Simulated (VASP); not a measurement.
# WC in VASP: notebook

Runs on WC. Level: PBE+D3(BJ). Tasks: single point.

Program: VASP 6.6.1. These are calculated values, not measurements. Logs are shortened: lines on timing, memory, paths and dates and some standing lists are left out, and cuts for length are marked.

**1. The cell of the first run**

The cell holds a slab with vacuum, 32 atoms: a = 5.804 Å, b = 8.110 Å, c = 22.953 Å, α = 90.00°, β = 90.00°, γ = 110.96°.

**2. Single point, PBE+D3(BJ)**

INCAR

```
SYSTEM = WC
ALGO = Normal
DIPOL = 0.5 0.5 0.500
EDIFF = 1E-7
ENCUT = 520
GGA = PE
IDIPOL = 3
ISIF = 2
ISMEAR = 0
ISYM = 0
IVDW = 12
LASPH = .TRUE.
LCHARG = .FALSE.
LDIPOL = .TRUE.
LREAL = Auto
LUSENCCL = .FALSE.
LWAVE = .FALSE.
NBANDS = 166
NELM = 80
PREC = Accurate
SIGMA = 0.1
```

KPOINTS

```
k-points
0
G
  6 4 1
  0 0 0
```

POSCAR

```
WC
1.0
    5.8038113749      0.0000000000      0.0000000000
   -2.9019056875      7.5735822842      0.0000000000
    0.0000000000      0.0000000000     22.9530597246
W C
16 16
Direct
    0.8601095922      0.7202191844      0.3703209987
    0.8601095922      0.2202191844      0.3703209987
    0.3601095922      0.7202191844      0.3703209987
    0.3601095922      0.2202191844      0.3703209987
    0.7202191845      0.4404383689      0.4522235258
    0.7202191845      0.9404383689      0.4522235258
    0.2202191844      0.4404383689      0.4522235258
    0.2202191844      0.9404383689      0.4522235258
    0.5802799386      0.1607115644      0.5349550460
    0.5802799386      0.6607115644      0.5349550460
    0.0802799386      0.1607115644      0.5349550460
    0.0802799386      0.6607115644      0.5349550460
    0.4378540849      0.8759821650      0.6157107637
    0.4378540849      0.3759821650      0.6157107637
    0.9378540849      0.8759821650      0.6157107637
    0.9378540849      0.3759821650      0.6157107637
    0.0034611909      0.0069223818      0.3839714199
    0.0034611909      0.5069223818      0.3839714199
    0.5034611909      0.0069223818      0.3839714199
    0.5034611909      0.5069223818      0.3839714199
    0.8635707832      0.7271415663      0.4658739470
    0.8635707832      0.2271415663      0.4658739470
    0.3635707831      0.7271415663      0.4658739470
    0.3635707831      0.2271415663      0.4658739470
    0.7225640911      0.4453860121      0.5475083177
    0.7225640911      0.9453860121      0.5475083177
    0.2225640911      0.4453860121      0.5475083177
    0.2225640911      0.9453860121      0.5475083177
    0.5901990417      0.1806167231      0.6281860672
    0.5901990417      0.6806167231      0.6281860672
    0.0901990417      0.1806167231      0.6281860672
    0.0901990417      0.6806167231      0.6281860672
```

Potentials or basis: VASP PAW PBE potentials, release 64 (W_sv, C).

Command:

```console
> cat potpaw_PBE.64/W_sv/POTCAR potpaw_PBE.64/C/POTCAR > POTCAR
> mpirun -np 1 vasp_std > vasp.out
```

OUTCAR:

```text
SYSTEM = WC
   EDIFF = 1E-7
   ENCUT = 520
   GGA = PE
   ISIF = 2
   ISMEAR = 0
   ISYM = 0
   IVDW = 12
   LASPH = .TRUE.
   LREAL = Auto
   NELM = 80
   PREC = Accurate
 IVDW          = 12

 ion  position               nearest neighbor table
   1  0.860  0.720  0.370-  21 2.19  17 2.19  20 2.19  18 2.19   5 2.83   8 2.90   6 2.90   3 2.90
                             3 2.90
   2  0.860  0.220  0.370-  22 2.19  18 2.19  19 2.19  17 2.19   6 2.83   7 2.90   5 2.90   4 2.90
                             4 2.90
   3  0.360  0.720  0.370-  23 2.19  19 2.19  18 2.19  20 2.19   7 2.83   6 2.90   8 2.90   1 2.90
                             1 2.90
   4  0.360  0.220  0.370-  24 2.19  20 2.19  17 2.19  19 2.19   8 2.83   5 2.90   7 2.90   2 2.90
                             2 2.90
   5  0.720  0.440  0.452-  25 2.19  18 2.19  20 2.19  21 2.19  22 2.19  24 2.19   1 2.83   9 2.85
                             2 2.90   7 2.90   4 2.90   7 2.90  12 2.91  10 2.91
   6  0.720  0.940  0.452-  26 2.19  17 2.19  19 2.19  22 2.19  21 2.19  23 2.19   2 2.83  10 2.85
                             1 2.90   8 2.90   3 2.90   8 2.90  11 2.91   9 2.91
   7  0.220  0.440  0.452-  27 2.19  18 2.19  20 2.19  22 2.19  23 2.19  24 2.19   3 2.83  11 2.85
                             2 2.90   5 2.90   4 2.90   5 2.90  10 2.91  12 2.91
   8  0.220  0.940  0.452-  28 2.19  17 2.19  19 2.19  21 2.19  24 2.19  23 2.19   4 2.83  12 2.85
                             1 2.90   6 2.90   3 2.90   6 2.90   9 2.91  11 2.91
   9  0.580  0.161  0.535-  29 2.15  25 2.18  26 2.20  28 2.20  24 2.21  22 2.21  13 2.84   5 2.85
[... 17 lines left out ...]
  19  0.503  0.007  0.384-   8 2.19   6 2.19   3 2.19   2 2.19   4 2.19
  20  0.503  0.507  0.384-   7 2.19   5 2.19   4 2.19   1 2.19   3 2.19
  21  0.864  0.727  0.466-   1 2.19   8 2.19   5 2.19   6 2.19  12 2.21  10 2.21
  22  0.864  0.227  0.466-   2 2.19   7 2.19   6 2.19   5 2.19  11 2.21   9 2.21
  23  0.364  0.727  0.466-   3 2.19   7 2.19   8 2.19   6 2.19  10 2.21  12 2.21
  24  0.364  0.227  0.466-   4 2.19   8 2.19   7 2.19   5 2.19   9 2.21  11 2.21
  25  0.723  0.445  0.548-   9 2.18   5 2.19  16 2.20  14 2.20  10 2.20  12 2.20
  26  0.723  0.945  0.548-  10 2.18   6 2.19  15 2.20  13 2.20   9 2.20  11 2.20
  27  0.223  0.445  0.548-  11 2.18   7 2.19  14 2.20  16 2.20  12 2.20  10 2.20
  28  0.223  0.945  0.548-  12 2.18   8 2.19  13 2.20  15 2.20  11 2.20   9 2.20
  29  0.590  0.181  0.628-  16 2.09  14 2.09   9 2.15  13 2.32
  30  0.590  0.681  0.628-  15 2.09  13 2.09  10 2.15  14 2.32
  31  0.090  0.181  0.628-  14 2.09  16 2.09  11 2.15  15 2.32
  32  0.090  0.681  0.628-  13 2.09  15 2.09  12 2.15  16 2.32

IMPORTANT INFORMATION: All symmetrisations will be switched off!
NOSYMM: (Re-)initialisation of all symmetry stuff for point group C_1.

----------------------------------------------------------------------------------------

                                     Primitive cell

  volume of cell :    1008.9165

  direct lattice vectors                    reciprocal lattice vectors
     5.803811375  0.000000000  0.000000000     0.172300569  0.066018957 -0.000000000
    -2.901905688  7.573582284  0.000000000     0.000000000  0.132037913  0.000000000
     0.000000000  0.000000000 22.953059725     0.000000000 -0.000000000  0.043567176

[... 180 lines left out ...]
   LHFCALC =     F    Hartree Fock is set to
   AEXX    =    0.0000 exact exchange contribution
   IVDW    =    12    specifies the selected vdW correction
   LEPSILON=     F    determine dielectric tensor
   LRPA    =     F    only Hartree local field effects (RPA)
 non-spin polarized calculation
 Gauss-broadening in eV      SIGMA  =   0.10
  energy-cutoff  :      520.00
  volume of cell :     1008.92
 maximum number of plane-waves:     27203
 NGX is ok and might be reduce to    48

 dipolmoment           0.000000      0.000000     -1.320527 electrons x Angstroem

 number of electron     288.0000004 magnetization

 dipolmoment           0.000000      0.000000      0.082061 electrons x Angstroem

 Free energy of the ion-electron system (eV)
  ---------------------------------------------------
  ext. energy  EPLUGINS =         0.00000000
  ---------------------------------------------------
  free energy    TOTEN  =      -337.94981343 eV

  energy without entropy =     -337.88887540  energy(sigma->0) =     -337.91934442

 E-fermi :   0.8931     XC(G=0):  -5.4815

 val. band max:        0.8918206036   @ k =   0.3333   0.0000   0.0000
 cond. band min:       0.9013850257   @ k =   0.0000   0.0000   0.0000
 fundamental gap:      0.0095644221
 Fermi energy:         0.8931263220

 k-point     1 :       0.0000    0.0000    0.0000
  band No.  band energies     occupation
      1     -73.4421      2.00000
      2     -73.4395      2.00000
      3     -73.4123      2.00000
      4     -73.4123      2.00000
      5     -73.3815      2.00000
      6     -73.3698      2.00000
[... 2215 lines left out ...]
    155       2.1322      0.00000
    156       2.1322      0.00000
 [bands above 156 left out]

------------------------ aborting loop because EDIFF is reached ----------------------------------------

 vacuum level on the upper side and lower side of the slab       (xc-potential included)         0.146        -0.215

 Edisp (eV)  -10.19059

 E8    (eV) :    -4.8371

  FORCE on cell =-STRESS in cart. coord.  units (eV):
  Direction    XX          YY          ZZ          XY          YZ          ZX
  --------------------------------------------------------------------------------------
  -------------------------------------------------------------------------------------
  Total      -8.84793   -45.68734    -9.46297    -0.08891     1.02283    -0.05382
  in kB     -14.05067   -72.55231   -15.02737    -0.14118     1.62428    -0.08547
  external pressure =      -33.88 kB  Pullay stress =        0.00 kB

 VOLUME and BASIS-vectors are now :
 -----------------------------------------------------------------------------
  energy-cutoff  :      520.00
  volume of cell :     1008.92
      direct lattice vectors                 reciprocal lattice vectors
     5.803811375  0.000000000  0.000000000     0.172300569  0.066018957 -0.000000000
    -2.901905688  7.573582284  0.000000000     0.000000000  0.132037913  0.000000000
     0.000000000  0.000000000 22.953059725     0.000000000 -0.000000000  0.043567176

 POSITION                                       TOTAL-FORCE (eV/Angst)
 -----------------------------------------------------------------------------------
      2.90191      5.45464      8.50000         0.010816     -0.191524      1.553437
      4.35286      1.66785      8.50000         0.010816     -0.191524      1.553437
     -0.00000      5.45464      8.50000         0.010817     -0.191524      1.553437
      1.45095      1.66785      8.50000         0.010816     -0.191523      1.553438
      2.90191      3.33570     10.37991        -0.000025      0.127393     -0.455076
      1.45095      7.12249     10.37991        -0.000025      0.127392     -0.455076
[... 24 lines left out ...]
     -0.00063      1.36792     14.41879        -0.000476     -0.032258      0.034539
     -1.45159      5.15471     14.41879        -0.000476     -0.032258      0.034539
 -----------------------------------------------------------------------------------
    total drift:                               -0.052732      0.045426     -0.001002

  FREE ENERGIE OF THE ION-ELECTRON SYSTEM (eV)
  ---------------------------------------------------
  free  energy   TOTEN  =      -348.1404000014 eV

  energy  without entropy=     -348.0794619677  energy(sigma->0) =     -348.10993098

 vacuum level on the upper side and lower side of the slab         5.309         4.960
```

OSZICAR:

```text
N       E                     dE             d eps       ncg     rms          rms(c)
DAV:   1     0.342963781665E+04    0.34296E+04   -0.17001E+05  5696   0.162E+03
DAV:   2    -0.154723002656E+03   -0.35844E+04   -0.35164E+04  5316   0.485E+02
DAV:   3    -0.385711143487E+03   -0.23099E+03   -0.22531E+03  5728   0.118E+02
[... 33 lines left out ...]
DAV:  37    -0.337949811847E+03   -0.14596E-05   -0.75976E-08  3304   0.515E-04    0.366E-04
DAV:  38    -0.337949812791E+03   -0.94433E-06   -0.58870E-08  3144   0.426E-04    0.260E-04
DAV:  39    -0.337949813220E+03   -0.42905E-06   -0.27938E-08  2976   0.282E-04    0.178E-04
DAV:  40    -0.337949813369E+03   -0.14855E-06   -0.84810E-09  3000   0.171E-04    0.877E-05
DAV:  41    -0.337949813432E+03   -0.63475E-07   -0.51259E-09  2752   0.119E-04
   1 F= -.34814040E+03 E0= -.34810993E+03  d E =-.609380E-01
```

It took 4.9 min on 1 × NVIDIA H100 80GB with 1 thread of Intel Xeon 8481C, shared host; peak memory 2.5 GiB.

Results:

```yaml
Free_energy: -348.1404 eV
Largest_force: 1.565 eV/Å
Band_gap_on_the_k_mesh: zero (bands 144 and 145 overlap by 0.70 eV)
Dispersion_energy_per_atom: -0.318 eV
```

Forces on the atoms (eV/Å):
```
W    0.011 -0.192  1.553
W    0.011 -0.192  1.553
W    0.011 -0.192  1.553
W    0.011 -0.192  1.553
W    0.000  0.127 -0.455
W    0.000  0.127 -0.455
W    0.000  0.127 -0.455
W    0.000  0.127 -0.455
W   -0.001 -0.017  0.000
W   -0.001 -0.017  0.000
W   -0.001 -0.017  0.000
W   -0.001 -0.017  0.000
W    0.004  0.012  0.034
W    0.004  0.012  0.034
W    0.004  0.012  0.034
W    0.004  0.012  0.034
C   -0.009  0.013 -0.386
C   -0.009  0.013 -0.386
C   -0.009  0.013 -0.386
C   -0.009  0.013 -0.386
C   -0.006  0.068 -0.793
C   -0.006  0.068 -0.793
C   -0.006  0.068 -0.793
C   -0.006  0.068 -0.793
C    0.001  0.020  0.013
C    0.001  0.020  0.013
C    0.001  0.020  0.013
C    0.001  0.020  0.013
C    0.000 -0.032  0.035
C    0.000 -0.032  0.035
C    0.000 -0.032  0.035
C    0.000 -0.032  0.035
```

Levels at points of the mesh, in eV from the Fermi level:
| k point | band 141 | band 142 | band 143 | band 144 | band 145 | band 146 | band 147 | band 148 |
| --- | --- | --- | --- | --- | --- | --- | --- | --- |
| (0.00, 0.00, 0.00) | -0.51 | 0.01 | 0.26 | 0.40 | 0.40 | 0.52 | 0.72 | 0.83 |
| (0.50, 0.00, 0.00) | -0.75 | -0.75 | -0.31 | -0.31 | -0.30 | -0.30 | 0.26 | 0.26 |
| (0.00, 0.50, 0.00) | -0.32 | -0.32 | -0.17 | -0.17 | 0.06 | 0.06 | 0.52 | 0.52 |
| (0.50, 0.50, 0.00) | -0.75 | -0.75 | -0.31 | -0.31 | -0.30 | -0.30 | 0.26 | 0.26 |

Caveat: spin-orbit coupling is left out, which moves the levels of the heavy elements.

**3. Single point, PBE+D3(BJ)**

This run uses another cell than the first one.

INCAR

```
  ALGO = Fast
  DIPOL = 0.5 0.5 0.427
  EDIFF = 1E-7
  ENCUT = 520
  GGA = PE
  IDIPOL = 3
  ISIF = 2
  ISMEAR = 0
  IVDW = 12
  KPAR = 4
  LASPH = True
  LCHARG = False
  LDIPOL = True
  LREAL = Auto
  LWAVE = False
  NBANDS = 166
  NELM = 80
  PREC = Accurate
  SIGMA = 0.1
```

KPOINTS

```
k-points
0
Gamma
  4 3 1
```

POSCAR

```
WC
1.0
    5.8038113749      0.0000000000      0.0000000000
   -2.9019056875      7.5735822842      0.0000000000
    0.0000000000      0.0000000000     25.7021597246
W C
16 16
Direct
    0.8601095922      0.7202191844      0.3112578898
    0.8601095922      0.2202191844      0.3112578898
    0.3601095922      0.7202191844      0.3112578898
    0.3601095922      0.2202191844      0.3112578898
    0.7202191845      0.4404383689      0.3844001323
    0.7202191844      0.9404383689      0.3844001323
    0.2202191844      0.4404383689      0.3844001323
    0.2202191844      0.9404383689      0.3844001323
    0.5806482112      0.1603555574      0.4584100970
    0.5795100652      0.6609869417      0.4581971472
    0.0805931706      0.1604280171      0.4584648416
    0.0815563970      0.6609402379      0.4581284927
    0.4384879719      0.8773366563      0.5315599855
    0.4391426837      0.3777155438      0.5303399097
    0.9368819520      0.8732976061      0.5297571826
    0.9392864516      0.3777611791      0.5302686244
    0.0034611909      0.0069223818      0.3234482635
    0.0034611909      0.5069223818      0.3234482635
    0.5034611909      0.0069223818      0.3234482635
    0.5034611909      0.5069223818      0.3234482635
    0.8635707832      0.7271415663      0.3965905060
    0.8635707832      0.2271415663      0.3965905060
    0.3635707831      0.7271415663      0.3965905060
    0.3635707831      0.2271415663      0.3965905060
    0.7228049021      0.4452097006      0.4690992337
    0.7227928531      0.9449194009      0.4699274851
    0.2228133258      0.4451900687      0.4692494069
    0.2234045041      0.9450261652      0.4699087948
    0.5922985099      0.1853743491      0.5415392294
    0.5912937104      0.6746605437      0.5414092583
    0.0905412390      0.1818084831      0.5420545938
    0.0870251682      0.6746894953      0.5412433943
```

Potentials or basis: VASP PAW PBE potentials, release 64 (W_sv, C).

Command:

```console
> cat potpaw_PBE.64/W_sv/POTCAR potpaw_PBE.64/C/POTCAR > POTCAR
> mpirun -np 4 vasp_std > vasp.out
```

It took 42 min on 4 MPI ranks of Oxide Virtual Turin-like, shared host; peak memory 1.6 GiB.

The run converged. Its results:

```
Free energy                : -348.0853 eV
Largest force              : 1.580 eV/Å
Band gap on the k mesh     : zero (bands 144 and 145 overlap by 0.71 eV)
Dispersion energy per atom : -0.318 eV
```

Forces on the atoms (eV/Å):
```
W    0.002 -0.201  1.567
W   -0.010 -0.197  1.553
W    0.009 -0.200  1.551
W    0.017 -0.199  1.556
W   -0.018  0.091 -0.465
W   -0.039  0.117 -0.372
W   -0.009  0.060 -0.480
W    0.027  0.128 -0.377
W   -0.010  0.105  0.021
W    0.115 -0.027  0.049
W   -0.003  0.050  0.078
W   -0.082 -0.024  0.063
W    0.069 -0.541 -0.578
W   -0.102 -0.078  0.053
W   -0.004  0.104  0.387
W    0.079 -0.096  0.059
C    0.006  0.012 -0.409
C    0.010  0.005 -0.419
C    0.003  0.000 -0.400
C   -0.002  0.008 -0.423
C   -0.014  0.122 -0.834
C   -0.012  0.051 -0.758
C   -0.003  0.125 -0.854
C    0.004  0.047 -0.754
C    0.006  0.047  0.025
C   -0.075  0.026  0.033
C    0.009  0.014 -0.012
C    0.070  0.016  0.032
C    0.032 -0.341  0.105
C   -0.262  0.378  0.060
C    0.021  0.011 -0.153
C    0.166  0.387  0.099
```

Levels at points of the mesh, in eV from the Fermi level:
| k point | band 142 | band 143 | band 144 | band 145 | band 146 | band 147 |
| --- | --- | --- | --- | --- | --- | --- |
| (0.00, 0.00, 0.00) | 0.04 | 0.28 | 0.39 | 0.39 | 0.50 | 0.71 |
| (0.50, 0.00, 0.00) | -0.75 | -0.32 | -0.32 | -0.30 | -0.29 | 0.26 |

Caveat: spin-orbit coupling is left out, which moves the levels of the heavy elements.

The gap in the log of VASP goes by the Fermi energy; the results here count the filled bands.